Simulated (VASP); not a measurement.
# GaN (Cm) in VASP: a series of runs, part 2 of 2

VASP 6.6.1. The steps go on from the part before.

**4. Single point, r2SCAN**

POSCAR reads:

```
GaN
1.0
   -3.1799996605      0.0000000000      0.0000000000
   -1.5899998302     -2.7539604900      0.0000000000
   -2.3849997454     -1.3769802450     10.3320000000
Ga N
4 4
Direct
   -0.1197916667     -0.1197916667      0.9062500000
    0.1302083333      0.1302083333      0.4062500000
    0.5885416667      0.5885416667      0.1562500000
    0.3385416667      0.3385416667      0.6562500000
    0.2864583333      0.2864583333      0.0937500000
    0.0364583333      0.0364583333      0.5937500000
    0.4947916667      0.4947916667      0.3437500000
    0.2447916667      0.2447916667      0.8437500000
```

INCAR.step1 reads:

```
SYSTEM = GaN
PREC = Accurate
ENCUT = 520
ISMEAR = 0
SIGMA = 0.05
LREAL = .False.
LASPH = .True.
NELM = 100
NBANDS = 46
GGA = PE
ALGO = Normal
EDIFF = 1E-4
LWAVE = .True.
LCHARG = .False.
```

INCAR.step2 reads:

```
SYSTEM = GaN
PREC = Accurate
ENCUT = 520
EDIFF = 1E-7
ISMEAR = 0
SIGMA = 0.05
LREAL = .False.
LASPH = .True.
NELM = 100
ALGO = Normal
ISIF = 2
LWAVE = .False.
LCHARG = .True.
METAGGA = R2SCAN
LMIXTAU = .True.
LELF = .True.
LVHAR = .True.
NBANDS = 46
ISTART = 1
```

KPOINTS reads:

```
Automatic mesh
0
Gamma
  10 10 3
  0 0 0
```

Potentials or basis: VASP PAW PBE potentials, release 64 (Ga_d, N).

Command:

```console
$ cat potpaw_PBE.64/Ga_d/POTCAR potpaw_PBE.64/N/POTCAR > POTCAR
$ cp INCAR.step1 INCAR
$ mpirun -np 1 vasp_std > vasp.out
$ cp INCAR.step2 INCAR
$ mpirun -np 1 vasp_std > vasp.out
```

OUTCAR:

```text
SYSTEM = GaN
   PREC = Accurate
   ENCUT = 520
   EDIFF = 1E-7
   ISMEAR = 0
   LREAL = .False.
   LASPH = .True.
   NELM = 100
   ISIF = 2
   METAGGA = R2SCAN
   ISTART = 1

 ion  position               nearest neighbor table
   1  0.880  0.880  0.906-   8 1.95   8 1.95   8 1.95   3 2.74
   2  0.130  0.130  0.406-   6 1.94   7 1.95   7 1.95   7 1.95
   3  0.589  0.589  0.156-   7 1.94   5 1.95   5 1.95   5 1.95   1 2.74
   4  0.339  0.339  0.656-   8 1.94   6 1.95   6 1.95   6 1.95
   5  0.286  0.286  0.094-   3 1.95   3 1.95   3 1.95
   6  0.036  0.036  0.594-   2 1.94   4 1.95   4 1.95   4 1.95
   7  0.495  0.495  0.344-   3 1.94   2 1.95   2 1.95   2 1.95
   8  0.245  0.245  0.844-   4 1.94   1 1.95   1 1.95   1 1.95

  LATTYP: Found a face centered orthorhombic cell.
 ALAT       =     3.1799996605
 B/A-ratio  =     1.7320508075
 C/A-ratio  =     6.4981139013

  Lattice vectors:

 A1 = (  -2.3849997454,  -1.3769802450,  10.3320000000)
 A2 = (  -0.7949999152,   1.3769802450,  10.3320000000)
 A3 = (  -3.1799996605,   0.0000000000,   0.0000000000)

Analysis of symmetry for initial positions (statically):
=====================================================================
 Subroutine PRICEL returns:
 Original cell was already a primitive cell.

 Routine SETGRP: Setting up the symmetry group for a
 face centered orthorhombic supercell.

 Subroutine GETGRP returns: Found  2 space group operations
 (whereof  2 operations were pure point group operations)
 out of a pool of  8 trial point group operations.

The static configuration has the point symmetry C_1h.

Analysis of symmetry for dynamics (positions and initial velocities):
=====================================================================
 Subroutine PRICEL returns:
 Original cell was already a primitive cell.

 Routine SETGRP: Setting up the symmetry group for a
 face centered orthorhombic supercell.

 Subroutine GETGRP returns: Found  2 space group operations
 (whereof  2 operations were pure point group operations)
 out of a pool of  8 trial point group operations.

The dynamic configuration has the point symmetry C_1h.

 Subroutine INISYM returns: Found  2 space group operations
 (whereof  2 operations are pure point group operations),
 and found     1 'primitive' translations

----------------------------------------------------------------------------------------

                                     Primitive cell

  volume of cell :      90.4835

  direct lattice vectors                    reciprocal lattice vectors
    -3.179999661  0.000000000  0.000000000    -0.314465442  0.181556708 -0.048393341
    -1.589999830 -2.753960490  0.000000000     0.000000000 -0.363113416 -0.048393341
    -2.384999745 -1.376980245 10.332000000     0.000000000  0.000000000  0.096786682

  length of vectors
     3.179999661  3.179999660 10.692732222     0.366323993  0.366323993  0.096786682

  position of ions in fractional coordinates (direct lattice)
     0.880208333  0.880208333  0.906250000
     0.130208333  0.130208333  0.406250000
     0.588541667  0.588541667  0.156250000
     0.338541667  0.338541667  0.656250000
[... 58 lines left out ...]

 Subroutine IBZKPT returns following result:
 ===========================================

 Found     86 irreducible k-points:

 Following reciprocal coordinates:
            Coordinates               Weight
  0.000000  0.000000  0.000000      1.000000
  0.100000 -0.000000  0.000000      4.000000
  0.200000 -0.000000  0.000000      4.000000
  0.300000 -0.000000  0.000000      4.000000
  0.400000 -0.000000  0.000000      4.000000
  0.500000 -0.000000  0.000000      2.000000
[... 16 lines left out ...]
  0.300000  0.300000  0.000000      2.000000
  0.400000  0.300000  0.000000      4.000000
 [... further k-points ...]
   k-points           NKPTS =     86   k-points in BZ     NKDIM =     86   number of bands    NBANDS=     46
   number of dos      NEDOS =    301   number of ions     NIONS =      8
   total plane-waves  NPLWV =  46080
   dimension x,y,z NGX =    24 NGY =   24 NGZ =   80
   dimension x,y,z NGXF=    48 NGYF=   48 NGZF=  160
   ions per type =               4   4
   NGX,Y,Z   is equivalent  to a cutoff of  12.55, 12.55, 12.44 a.u.
   NGXF,Y,Z  is equivalent  to a cutoff of  25.09, 25.09, 24.88 a.u.
 SYSTEM =  GaN
   PREC   = accura    normal or accurate (medium, high low for compatibility)
   ISTART =      1    job   : 0-new  1-cont  2-samecut
   ICHARG =      0    charge: 1-file 2-atom 10-const
   ISPIN  =      1    spin polarized calculation?
   LNONCOLLINEAR =      F non collinear calculations
   LSORBIT =      F    spin-orbit coupling
   LASPH  =      T    aspherical Exc in radial PAW
   ENCUT  =  520.0 eV  38.22 Ry    6.18 a.u.   5.91  5.91 19.88*2*pi/ulx,y,z
   NELM   =    100;   NELMIN=  2; NELMDL=  0     # of ELM steps
   EDIFF  = 0.1E-06   stopping-criterion for ELM
   LREAL  =      F    real-space projection
   EDIFFG = 0.1E-05   stopping-criterion for IOM
   NSW    =      0    number of steps for IOM
   IBRION =     -1    ionic relax: 0-MD 1-quasi-New 2-CG
   NFREE  =      0    steps in history (QN), initial steepest desc. (CG)
   ISIF   =      2    stress and relaxation
   ISYM   =      2    0-nonsym 1-usesym 2-fastsym
   POTIM  = 0.5000    time-step for ionic-motion
   TEBEG  =    0.0;   TEEND  =   0.0 temperature during run
   PSTRESS=    0.0 pullay stress
   NELECT =      72.0000    total number of electrons
   NUPDOWN=      -1.0000    fix difference up-down
   EMIN   =  10.00;   EMAX   =-10.00  energy-range for DOS
   EFERMI =   0.00;   METHOD = LEGACY
   ISMEAR =     0;   SIGMA  =   0.05  broadening in eV -4-tet -1-fermi 0-gaus
   EFERMI_NEDOS =   21; number of points for ismear=-14 and -15
   IALGO  =     38    algorithm
   IMIX   =      4    mixing-type and parameters
     AMIX     =   0.40;   BMIX     =  1.00
     AMIX_MAG =   1.60;   BMIX_MAG =  1.00
  volume/ion in A,a.u.               =      11.31        76.33
  Fermi-wavevector in a.u.,A,eV,Ry     =   1.517036  2.866783 31.312431  2.301399
  Thomas-Fermi vector in A             =   2.626346
   LORBIT       =      0    0 simple, 1 ext, 2 COOP (PROOUT), +10 PAW based schemes
   METAGGA = R2SCAN    functional components
   LHFCALC =     F    Hartree Fock is set to
   AEXX    =    0.0000 exact exchange contribution
   IVDW    =     0    specifies the selected vdW correction
   LEPSILON=     F    determine dielectric tensor
   LRPA    =     F    only Hartree local field effects (RPA)
 non-spin polarized calculation
 Gauss-broadening in eV      SIGMA  =   0.05
  energy-cutoff  :      520.00
  volume of cell :       90.48
 maximum number of plane-waves:      2461
   NGX = 11   NGY = 11   NGZ = 39

 number of electron      72.0000002 magnetization

 Free energy of the ion-electron system (eV)
  ---------------------------------------------------
  ext. energy  EPLUGINS =         0.00000000
  ---------------------------------------------------
  free energy    TOTEN  =       -86.21021739 eV

  energy without entropy =      -86.21021739  energy(sigma->0) =      -86.21021739

 E-fermi :   5.7801     XC(G=0): -12.7350

 val. band max:        5.5079985642   @ k =   0.0000   0.0000   0.0000
 cond. band min:       7.0287000274   @ k =   0.0000   0.0000   0.0000
 fundamental gap:      1.5207014632
 Fermi energy:         5.7801113374

 k-point     1 :       0.0000    0.0000    0.0000
  band No.  band energies     occupation
      1     -11.7302      2.00000
      2     -11.1683      2.00000
      3     -10.8965      2.00000
      4     -10.3662      2.00000
      5      -9.2629      2.00000
      6      -9.2376      2.00000
[... 1165 lines left out ...]
     45      14.8483      0.00000
     46      15.7499      0.00000

 [... further k-points ...]
[... 5 lines left out ...]
  --------------------------------------------------------------------------------------
  -------------------------------------------------------------------------------------
  Total       -0.0455843     -2.2768162      3.6455709      1.9323035     -0.6398602     -1.1083414
  in kB       -0.8071539    -40.3152516     64.5515916     34.2150163    -11.3299110    -19.6252397
  external PRESSURE =       7.8097287 kB  Pullay stress =       0.0000000 kB

 VOLUME and BASIS-vectors are now :
 -----------------------------------------------------------------------------
  energy-cutoff  :      520.00
  volume of cell :       90.48
      direct lattice vectors                 reciprocal lattice vectors
    -3.179999661  0.000000000  0.000000000    -0.314465442  0.181556708 -0.048393341
    -1.589999830 -2.753960490  0.000000000     0.000000000 -0.363113416 -0.048393341
    -2.384999745 -1.376980245 10.332000000     0.000000000  0.000000000  0.096786682

 POSITION                                       TOTAL-FORCE (eV/Angst)
 -----------------------------------------------------------------------------------
     -6.36000     -3.67195      9.36338        -0.319707     -0.184583      0.153896
     -1.59000     -0.91799      4.19738        -0.004861     -0.002806     -0.395548
     -3.18000     -1.83597      1.61438         0.470503      0.271645      0.412246
     -3.18000     -1.83597      6.78038         0.077320      0.044641     -0.440658
     -1.59000     -0.91799      0.96863        -0.699664     -0.403951     -0.395841
     -1.59000     -0.91799      6.13463         0.031115      0.017964      0.334717
     -3.18000     -1.83597      3.55163        -0.059211     -0.034186      0.428429
     -3.18000     -1.83597      8.71762         0.504504      0.291276     -0.097243
 -----------------------------------------------------------------------------------
    total drift:                               -0.022801     -0.013164      0.094094

  FREE ENERGIE OF THE ION-ELECTRON SYSTEM (eV)
  ---------------------------------------------------
  free  energy   TOTEN  =       -86.2102173870 eV

  energy  without entropy=      -86.2102173870  energy(sigma->0) =      -86.21021739
```

Wall time 22 min (1 thread of Intel Xeon Platinum 8488C (Sapphire Rapids), shared host); peak memory 0.39 GiB.

Results:

| Item | Value |
| --- | --- |
| Free energy | -86.2102 eV |
| Pressure | 0.8 GPa |
| Largest force | 0.900 eV/Å |
| Band gap on the k mesh | 1.52 eV, direct |

Forces in eV/Å, atoms in the order of the input:
```
Ga  -0.320 -0.185  0.154
Ga  -0.005 -0.003 -0.396
Ga   0.471  0.272  0.412
Ga   0.077  0.045 -0.441
N   -0.700 -0.404 -0.396
N    0.031  0.018  0.335
N   -0.059 -0.034  0.428
N    0.505  0.291 -0.097
```

Stress tensor (GPa, compression positive):
```
-0.08  3.42 -1.96
 3.42 -4.03 -1.13
-1.96 -1.13  6.46
```

Caveat: the PAW data sets were made with another functional, which shifts forces and pressure a little. r2SCAN opens gaps a little over a GGA but as a rule still falls short of measured ones.

**5. Single point, r2SCAN**

POSCAR reads:

```
GaN
1.0
   -3.1799996605      0.0000000000      0.0000000000
   -1.5899998302     -2.7539604900      0.0000000000
   -3.9748405756     -2.2948752764     10.3320000000
Ga N
4 4
Direct
   -0.4218447917     -0.4218447917      0.9062500000
   -0.0051947917     -0.0051947917      0.4062500000
    0.5364635417      0.5364635417      0.1562500000
    0.1198135417      0.1198135417      0.6562500000
    0.2552114583      0.2552114583      0.0937500000
   -0.1614385417     -0.1614385417      0.5937500000
    0.3802197917      0.3802197917      0.3437500000
   -0.0364302083     -0.0364302083      0.8437500000
```

INCAR.step1 reads:

```
SYSTEM = GaN
ALGO = Normal ; EDIFF = 1E-4
ENCUT = 520 ; GGA = PE
ISMEAR = 0 ; LASPH = .TRUE.
LCHARG = .FALSE. ; LREAL = .FALSE.
LWAVE = .TRUE. ; NBANDS = 46
NELM = 100 ; PREC = Accurate
SIGMA = 0.05
```

INCAR.step2 reads:

```
SYSTEM = GaN
ALGO = Normal ; EDIFF = 1E-6
ENCUT = 520 ; ISIF = 2
ISMEAR = 0 ; ISTART = 1
LASPH = .TRUE. ; LCHARG = .FALSE.
LMIXTAU = .TRUE. ; LREAL = .FALSE.
LWAVE = .FALSE. ; METAGGA = R2SCAN
NBANDS = 46 ; NELM = 100
PREC = Accurate ; SIGMA = 0.05
```

KPOINTS reads:

```
k-points
0
G
  10 10 3
  0 0 0
```

Command:

```console
$ cat potpaw_PBE.64/Ga_d/POTCAR potpaw_PBE.64/N/POTCAR > POTCAR
$ cp INCAR.step1 INCAR
$ mpirun -np 1 vasp_std > vasp.out
$ cp INCAR.step2 INCAR
$ mpirun -np 1 vasp_std > vasp.out
```

Wall time 34 min (1 thread of AMD EPYC 7R43 (Zen 3), shared host); peak memory 0.35 GiB.

The run converged. Its results:

| Quantity | Value |
| --- | --- |
| Free energy | -86.9108 eV |
| Pressure | 0.9 GPa |
| Largest force | 1.291 eV/Å |
| Band gap on the k mesh | 1.97 eV, direct |

Forces on the atoms (eV/Å):
```
Ga   1.092  0.630  0.277
Ga  -0.022 -0.013 -0.290
Ga  -0.364 -0.210  0.273
Ga   0.032  0.018 -0.300
N   -0.762 -0.440 -0.707
N   -0.005 -0.003  0.261
N   -0.027 -0.015  0.308
N    0.056  0.033  0.177
```

Stress tensor (GPa, compression positive):
```
-1.70 -2.33 -4.75
-2.33  0.99 -2.74
-4.75 -2.74  3.46
```

Levels at points of the mesh, in eV from the valence-band top:
```
           k point  band 34  band 35  band 36  band 37  band 38  band 39
(0.00, 0.00, 0.00)    -0.26    -0.06     0.00     1.97     4.34     4.63
(0.50, 0.00, 0.00)    -1.87    -1.34    -1.30     3.80     4.99     5.35
(0.50, 0.50, 0.00)    -2.06    -1.48    -1.13     3.89     5.10     5.43
```

Caveat: the PAW data sets were made with another functional, which shifts forces and pressure a little.

**6. Overview**

```csv
cell,gap on the mesh (eV),pressure (GPa),largest force (eV/Å)
"a = 3.180, b = 3.180, c = 11.127 Å, angles 71.2, 71.2, 60.0°, 8 atoms",1.75,0.5,0.99
"a = 3.180, b = 3.180, c = 10.342 Å, angles 87.8, 87.8, 60.0°, 8 atoms",2.16,1.7,0.84
"a = 3.180, b = 3.180, c = 10.693 Å, angles 77.1, 77.1, 60.0°, 8 atoms",1.52,0.8,0.90
"a = 3.180, b = 3.180, c = 11.306 Å, angles 69.4, 69.4, 60.0°, 8 atoms",1.97,0.9,1.29
```

Alike in all rows: task single point; level r2SCAN; potentials or basis VASP PAW PBE potentials, release 64 (Ga_d, N); no spin polarisation; k mesh 10 × 10 × 3; cutoff (eV) 520; smearing gaussian 0.05 eV.

Caveats: the PAW data sets were made with another functional, which shifts forces and pressure a little.

Total energies depend on the potentials used, so only differences within one code and one set of settings carry meaning.
